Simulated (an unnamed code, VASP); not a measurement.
## WSe2: VASP beside the unnamed code

The input POSCAR:

```
WSe2
1.0
    3.2149895971      0.0000000000      0.0000000000
   -1.6074947985      2.8703738804      0.0000000000
    0.0000000000      0.0000000000     31.2377754424
W Se
1 2
Direct
    0.3345561012      0.6691122024      0.2881127056
    0.6660552827      0.3321105654      0.3418535140
    0.6660552827      0.3321105654      0.2343718972
```

Contents of INCAR.step1:

```
SYSTEM = WSe2
PREC = Accurate
ENCUT = 520
EDIFF = 1E-5
ISMEAR = 0
SIGMA = 0.01
LREAL = .FALSE.
LASPH = .TRUE.
NELM = 60
ALGO = Normal
ISIF = 2
LWAVE = .TRUE.
LDIPOL = .TRUE.
IDIPOL = 3
DIPOL = 0.5 0.5 0.288
NBANDS = 20
GGA = PE
```

The input INCAR.step2:

```
SYSTEM = WSe2
PREC = Accurate
ENCUT = 520
EDIFF = 1E-7
ISMEAR = 0
SIGMA = 0.01
LREAL = .FALSE.
LASPH = .TRUE.
NELM = 60
ALGO = Normal
ISIF = 2
LWAVE = .FALSE.
LCHARG = .TRUE.
LDIPOL = .TRUE.
IDIPOL = 3
DIPOL = 0.5 0.5 0.288
GGA = PE
LHFCALC = .TRUE.
HFSCREEN = 0.2079
PRECFOCK = Normal
LELF = .TRUE.
LVHAR = .TRUE.
LVACPOTAV = .TRUE.
NBANDS = 20
ISTART = 1
```

File KPOINTS:

```
Automatic mesh
0
G
  6 6 1
  0 0 0
```

Input for the unnamed code:

```yaml
crystal:
  lattice:
    - [3.2149895971, 0.0, 0.0]
    - [-1.6074947985, 2.8703738804, 0.0]
    - [0.0, 0.0, 31.2377754424]
  atoms:
    - { symbol: W, position: [0.3345561012, 0.6691122024, 0.2881127056] }
    - { symbol: Se, position: [0.6660552827, 0.3321105654, 0.341853514] }
    - { symbol: Se, position: [0.6660552827, 0.3321105654, 0.2343718972] }
  periodic: [true, true, false]
kpoints:
  mp_grid: { grid: [6, 6, 1] }
  band_path:
    path:
      - [0.0, 0.0, 0.0]
      - [0.5, 0.0, 0.0]
      - [0.3333333333, 0.3333333333, 0.0]
      - [0.328125, 0.335938, 0.0]
      - [0.348958, -0.174479, 0.0]
    npoints: 1
hamiltonian:
  xc: hse06
scf:
  occupations: { method: fixed }
  n_extra_bands: 4
output:
  forces: true
  stress: true
  eigenvalues: true
```

Change from the starting cell: uniaxial_x strain -3.0%.

Alike in both runs: task single point; functional HSE06; k mesh 6 × 6 × 1; no spin polarisation.

|  | VASP | unnamed code |
| --- | --- | --- |
| version | VASP 6.6.1 | unnamed code |
| potentials or method | VASP PAW PBE potentials, release 64 (W_sv, Se) | plane waves, PAW |
| plane-wave cutoff (eV) | 520 | 420 |
| occupations | gaussian, width 0.01 eV | fixed |
| valence electrons in the cell | 26 | 46 |

|  | VASP | unnamed code | unnamed code less VASP |
| --- | --- | --- | --- |
| gap on the k mesh at the Fermi level (eV) | 2.17 | 2.17 | +0.001 |
| rms of the force components (eV/Å) | 0.103 | 0.089 | -0.0150 |

Atom by atom the forces differ by 0.015 eV/Å (rms over components). VASP's potentials hold 26 valence electrons a cell and the unnamed code's 46, so a difference there can come from the potentials and not from the codes. The unnamed code's warnings: stress exchange threshold loose, stress scf threshold loose.

Spin-orbit coupling is off throughout.

Cost of the runs:

- unnamed code: 49 s of wall time on 1 NVIDIA H100 GPU, with 2 threads of an AMD EPYC 7R13 (Zen 3).

Each time is that of a single run on a shared host, so it is rough. A run may also have computed things that aren't shown. The unnamed code was a development build. These times show the scale of the cost.
